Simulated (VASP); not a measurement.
# SbMo (P4/mmm) in VASP: single point with r2SCAN

Aim: the single point of SbMo with r2SCAN.

Program: VASP 6.6.1. These are calculated values, not measurements. Logs are shortened: lines on timing, memory, paths and dates and some standing lists are left out, and cuts for length are marked.

### Step 1. The cell of the first run

Symmetry: P4/mmm, No. 123, tetragonal system. The conventional cell has a = 3.240 Å, b = 3.240 Å, c = 4.247 Å, α = 90.00°, β = 90.00°, γ = 90.00°. Sb (site symmetry 4/mmm) has 8 Mo at 3.12 Å and 6 Sb at 3.24 to 4.25 Å within 4.3 Å. Within 4.3 Å of Mo (site symmetry 4/mmm) lie 8 Sb at 3.12 Å and 6 Mo at 3.24 to 4.25 Å.

### Step 2. Single point, r2SCAN

File POSCAR:

```
SbMo
1.0
    3.2399585068      0.0000000000      0.0000000000
    0.0000000000      3.2399585068      0.0000000000
    0.0000000000      0.0000000000      4.2466598999
Sb Mo
1 1
Direct
    0.5000000000      0.5000000000      0.5000000000
    0.0000000000      0.0000000000      0.0000000000
```

File INCAR.step1:

```
SYSTEM = SbMo
PREC = Accurate
ENCUT = 550
ISMEAR = 0
SIGMA = 0.1
LREAL = .False.
LASPH = .True.
NELM = 120
NBANDS = 16
GGA = PE
ALGO = Normal
EDIFF = 1E-5
LWAVE = .True.
LCHARG = .False.
GGA_COMPAT = .False.
```

File INCAR.step2:

```
SYSTEM = SbMo
PREC = Accurate
ENCUT = 550
EDIFF = 1E-6
ISMEAR = 0
SIGMA = 0.1
LREAL = .False.
LASPH = .True.
NELM = 120
ALGO = Normal
ISIF = 2
LWAVE = .False.
LCHARG = .False.
METAGGA = R2SCAN
LMIXTAU = .True.
NBANDS = 16
ISTART = 1
GGA_COMPAT = .False.
```

File KPOINTS:

```
Automatic mesh
0
Gamma
  6 6 4
  0 0 0
```

Potentials or basis: VASP PAW PBE potentials, release 64 (Sb, Mo_sv).

On the command line:

```console
$ cat potpaw_PBE.64/Sb/POTCAR potpaw_PBE.64/Mo_sv/POTCAR > POTCAR
$ cp INCAR.step1 INCAR
$ mpirun -np 1 vasp_std > vasp.out
$ cp INCAR.step2 INCAR
$ mpirun -np 1 vasp_std > vasp.out
```

OUTCAR:

```text
SYSTEM = SbMo
   PREC = Accurate
   ENCUT = 550
   EDIFF = 1E-6
   ISMEAR = 0
   LREAL = .False.
   LASPH = .True.
   NELM = 120
   ISIF = 2
   METAGGA = R2SCAN
   ISTART = 1

 ion  position               nearest neighbor table
   1  0.500  0.500  0.500-   2 3.12   2 3.12   2 3.12   2 3.12   2 3.12   2 3.12   2 3.12   2 3.12

   2  0.000  0.000  0.000-   1 3.12   1 3.12   1 3.12   1 3.12   1 3.12   1 3.12   1 3.12   1 3.12

  LATTYP: Found a simple tetragonal cell.
 ALAT       =     3.2399585068
 C/A-ratio  =     1.3107142857

  Lattice vectors:

 A1 = (   3.2399585068,   0.0000000000,   0.0000000000)
 A2 = (   0.0000000000,   3.2399585068,   0.0000000000)
 A3 = (   0.0000000000,   0.0000000000,   4.2466598999)

Analysis of symmetry for initial positions (statically):
=====================================================================
 Subroutine PRICEL returns:
 Original cell was already a primitive cell.

 Routine SETGRP: Setting up the symmetry group for a
 simple tetragonal supercell.

 Subroutine GETGRP returns: Found 16 space group operations
 (whereof 16 operations were pure point group operations)
 out of a pool of 16 trial point group operations.

The static configuration has the point symmetry D_4h.

Analysis of symmetry for dynamics (positions and initial velocities):
=====================================================================
 Subroutine PRICEL returns:
 Original cell was already a primitive cell.

 Routine SETGRP: Setting up the symmetry group for a
 simple tetragonal supercell.

 Subroutine GETGRP returns: Found 16 space group operations
 (whereof 16 operations were pure point group operations)
 out of a pool of 16 trial point group operations.

The dynamic configuration has the point symmetry D_4h.

 Subroutine INISYM returns: Found 16 space group operations
 (whereof 16 operations are pure point group operations),
 and found     1 'primitive' translations

----------------------------------------------------------------------------------------

                                     Primitive cell

  volume of cell :      44.5786

  direct lattice vectors                    reciprocal lattice vectors
     3.239958507  0.000000000  0.000000000     0.308645928  0.000000000  0.000000000
     0.000000000  3.239958507  0.000000000     0.000000000  0.308645928  0.000000000
     0.000000000  0.000000000  4.246659900     0.000000000  0.000000000  0.235479182

  length of vectors
     3.239958507  3.239958507  4.246659900     0.308645928  0.308645928  0.235479182

[... 82 lines left out ...]
   EDIFFG = 0.1E-04   stopping-criterion for IOM
   NSW    =      0    number of steps for IOM
   IBRION =     -1    ionic relax: 0-MD 1-quasi-New 2-CG
   NFREE  =      0    steps in history (QN), initial steepest desc. (CG)
   ISIF   =      2    stress and relaxation
   ISYM   =      2    0-nonsym 1-usesym 2-fastsym
   POTIM  = 0.5000    time-step for ionic-motion
   TEBEG  =    0.0;   TEEND  =   0.0 temperature during run
   PSTRESS=    0.0 pullay stress
   NELECT =      19.0000    total number of electrons
   NUPDOWN=      -1.0000    fix difference up-down
   EMIN   =  10.00;   EMAX   =-10.00  energy-range for DOS
   EFERMI =   0.00;   METHOD = LEGACY
   ISMEAR =     0;   SIGMA  =   0.10  broadening in eV -4-tet -1-fermi 0-gaus
   EFERMI_NEDOS =   21; number of points for ismear=-14 and -15
   IALGO  =     38    algorithm
   IMIX   =      4    mixing-type and parameters
     AMIX     =   0.40;   BMIX     =  1.00
     AMIX_MAG =   1.60;   BMIX_MAG =  1.00
  volume/ion in A,a.u.               =      22.29       150.42
  Fermi-wavevector in a.u.,A,eV,Ry     =   1.232019  2.328177 20.651870  1.517870
  Thomas-Fermi vector in A             =   2.366805
   LORBIT       =      0    0 simple, 1 ext, 2 COOP (PROOUT), +10 PAW based schemes
   METAGGA = R2SCAN    functional components
   LHFCALC =     F    Hartree Fock is set to
   AEXX    =    0.0000 exact exchange contribution
   IVDW    =     0    specifies the selected vdW correction
   LEPSILON=     F    determine dielectric tensor
   LRPA    =     F    only Hartree local field effects (RPA)
 non-spin polarized calculation
 Gauss-broadening in eV      SIGMA  =   0.10
  energy-cutoff  :      550.00
  volume of cell :       44.58
 maximum number of plane-waves:      1344
 NGX is ok and might be reduce to    28

 number of electron      19.0000000 magnetization

 Free energy of the ion-electron system (eV)
  ---------------------------------------------------
  ext. energy  EPLUGINS =         0.00000000
  ---------------------------------------------------
  free energy    TOTEN  =       -49.77086028 eV

  energy without entropy =      -49.74168380  energy(sigma->0) =      -49.75627204

 E-fermi :   9.3791     XC(G=0): -12.0492

 val. band max:        9.3586702995   @ k =   0.3333   0.1667   0.2500
 cond. band min:       9.3858631534   @ k =   0.5000   0.0000   0.5000
 fundamental gap:      0.0271928540
 Fermi energy:         9.3791106673

 k-point     1 :       0.0000    0.0000    0.0000
  band No.  band energies     occupation
      1     -53.5417      2.00000
      2     -26.9276      2.00000
      3     -26.7775      2.00000
      4     -26.7775      2.00000
      5      -3.1555      2.00000
      6       6.6708      2.00000
[... 433 lines left out ...]
      3     -26.9160      2.00000
      4     -26.7599      2.00000
      5      -0.5315      2.00000
      6       4.1139      2.00000
[... 8 lines left out ...]
     15      19.8174      0.00000
     16      19.8206      0.00000

 [... further k-points ...]

------------------------ aborting loop because EDIFF is reached ----------------------------------------

  FORCE on cell =-STRESS in cart. coord.  units (eV):
  Direction    XX          YY          ZZ          XY          YZ          ZX
  --------------------------------------------------------------------------------------
  -------------------------------------------------------------------------------------
  Total       -3.4468282     -3.4468282     -8.2913050      0.0000000      0.0000000      0.0000000
  in kB     -123.8807541   -123.8807541   -297.9937077      0.0000000      0.0000000      0.0000000
  external PRESSURE =    -181.9184053 kB  Pullay stress =       0.0000000 kB

 VOLUME and BASIS-vectors are now :
 -----------------------------------------------------------------------------
  energy-cutoff  :      550.00
  volume of cell :       44.58
      direct lattice vectors                 reciprocal lattice vectors
     3.239958507  0.000000000  0.000000000     0.308645928  0.000000000  0.000000000
     0.000000000  3.239958507  0.000000000     0.000000000  0.308645928  0.000000000
     0.000000000  0.000000000  4.246659900     0.000000000  0.000000000  0.235479182

 POSITION                                       TOTAL-FORCE (eV/Angst)
 -----------------------------------------------------------------------------------
      1.61998      1.61998      2.12333         0.000000      0.000000      0.000000
      0.00000      0.00000      0.00000         0.000000      0.000000      0.000000
 -----------------------------------------------------------------------------------
    total drift:                               -0.000000      0.000000     -0.000000

  FREE ENERGIE OF THE ION-ELECTRON SYSTEM (eV)
  ---------------------------------------------------
  free  energy   TOTEN  =       -49.7708602823 eV

  energy  without entropy=      -49.7416838001  energy(sigma->0) =      -49.75627204
```

Wall time 92 s (1 thread of Intel Xeon (Emerald Rapids), shared host); peak memory 0.18 GiB.

What came out:

| Quantity | Value |
| --- | --- |
| Free energy | -49.7709 eV |
| Pressure | -18.2 GPa |
| Band gap on the k mesh | zero (an odd number of electrons rules out a gap without spin polarisation) |

Levels at points of the mesh, in eV from the Fermi level:
```tsv
k point	band 5	band 6	band 7	band 8	band 9	band 10	band 11	band 12	band 13	band 14
(0.00, 0.00, 0.00)	-12.53	-2.71	-2.51	-2.33	0.45	0.45	1.37	2.47	2.47	3.54
(0.50, 0.00, 0.00)	-9.87	-6.66	-3.62	-1.80	-0.49	0.67	2.37	3.94	4.80	4.91
(0.50, 0.50, 0.00)	-8.03	-3.90	-3.90	-1.61	-1.37	-1.37	-0.14	1.27	2.35	4.95
(0.00, 0.00, 0.50)	-11.65	-6.67	-2.21	-0.78	-0.78	-0.55	1.36	5.53	5.53	6.59
(0.50, 0.00, 0.50)	-9.91	-5.27	-3.48	-2.51	0.01	0.26	0.42	1.03	3.74	4.74
(0.50, 0.50, 0.50)	-6.93	-5.01	-5.01	-4.32	0.62	2.24	2.36	2.79	2.79	2.84
```

Caveat: the k points lie up to 0.37 Å⁻¹ apart, too coarse for converged energies and pressures of a metal; the PAW data sets were made with another functional, which shifts forces and pressure a little; spin-orbit coupling is left out, which moves the levels of the heavy elements; an odd number of electrons without spin polarisation forces a metal; a magnetic or distorted state may lie lower.

The gap in the log of VASP goes by the Fermi energy; the results here count the filled bands.